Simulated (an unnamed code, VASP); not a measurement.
# Two plane-wave programs on WSe2

Contents of POSCAR:

```
WSe2
1.0
    3.3143636060      0.0000000000      0.0000000000
   -1.6571818030      2.8703230802      0.0000000000
    0.0000000000      0.0000000000     16.6586759938
W Se
1 2
Direct
    0.0000000000      0.0000000000      0.0015007195
    0.3333333333      0.6666666667      0.0997031696
    0.3333333333      0.6666666667      0.9002968304
```

Contents of INCAR.step1:

```
  PREC = Accurate
  ENCUT = 520
  ISMEAR = 0
  SIGMA = 0.05
  LREAL = F
  LASPH = T
  NELM = 100
  NBANDS = 20
  GGA = PE
  ALGO = Normal
  EDIFF = 1E-4
  LWAVE = T
  LCHARG = F
```

The input INCAR.step2:

```
  PREC = Accurate
  ENCUT = 520
  EDIFF = 1E-7
  ISMEAR = 0
  SIGMA = 0.05
  LREAL = F
  LASPH = T
  NELM = 100
  ALGO = Normal
  ISIF = 2
  LWAVE = F
  LCHARG = F
  METAGGA = R2SCAN
  LMIXTAU = T
  NBANDS = 20
  ISTART = 1
```

The input KPOINTS:

```
Automatic mesh
0
Gamma
  12 12 2
```

Input for the unnamed code:

```yaml
crystal:
  lattice:
    - [3.314363606, 0.0, 0.0]
    - [-1.657181803, 2.8703230802, 0.0]
    - [0.0, 0.0, 16.6586759938]
  atoms:
    - { symbol: W, position: [0.0, 0.0, 0.0015007195] }
    - { symbol: Se, position: [0.3333333333, 0.6666666667, 0.0997031696] }
    - { symbol: Se, position: [0.3333333333, 0.6666666667, 0.9002968304] }
basis:
  ecutwfc: 500
kpoints:
  mp_grid: { grid: [12, 12, 2] }
hamiltonian:
  xc: r2scan
scf:
  occupations: { method: gaussian, width: 0.05 }
output:
  forces: true
  stress: true
  eigenvalues: true
```

Change from the starting cell: all W atoms moved +0.025 Å, as atom 1 along Cartesian [0 0 1].

Alike in both runs: task single point; functional r2SCAN; k mesh 12 × 12 × 2; occupations gaussian, width 0.05 eV; no spin polarisation.

```csv
,VASP,unnamed code
version,VASP 6.6.1,unnamed code
potentials or method,"VASP PAW PBE potentials, release 64 (W_sv, Se)","scalar-relativistic, plane waves, PAW"
plane-wave cutoff (eV),520,500
valence electrons in the cell,26,46
```

|  | VASP | unnamed code | unnamed code less VASP |
| --- | --- | --- | --- |
| gap on the k mesh at the Fermi level (eV) | 1.64 | 1.64 | +0.002 |
| least direct gap on the mesh (eV) | 1.64 | 1.64 | +0.002 |
| rms of the force components (eV/Å) | 0.305 | 0.303 | -0.0023 |

VASP's potentials were made for PBE, not for r2SCAN. Atom by atom the forces differ by 0.021 eV/Å (rms over components). VASP's potentials hold 26 valence electrons a cell and the unnamed code's 46, so a difference there can come from the potentials and not from the codes.

Spin-orbit coupling is off throughout.

Run times:

- unnamed code: 64 s of wall time on 1 thread of an Intel Xeon at 2.5 GHz (Skylake/Cascade Lake), started by `dft run input.yaml --threads 1 --pin off --max-ram 2560MiB --backend cpu --events-out ev --progress --plain --runs-dir out`.

Each run was timed once on a host shared with other jobs, which can slow it. A time includes anything else that the run computed. The unnamed code was a development build. These times show the scale of the cost.
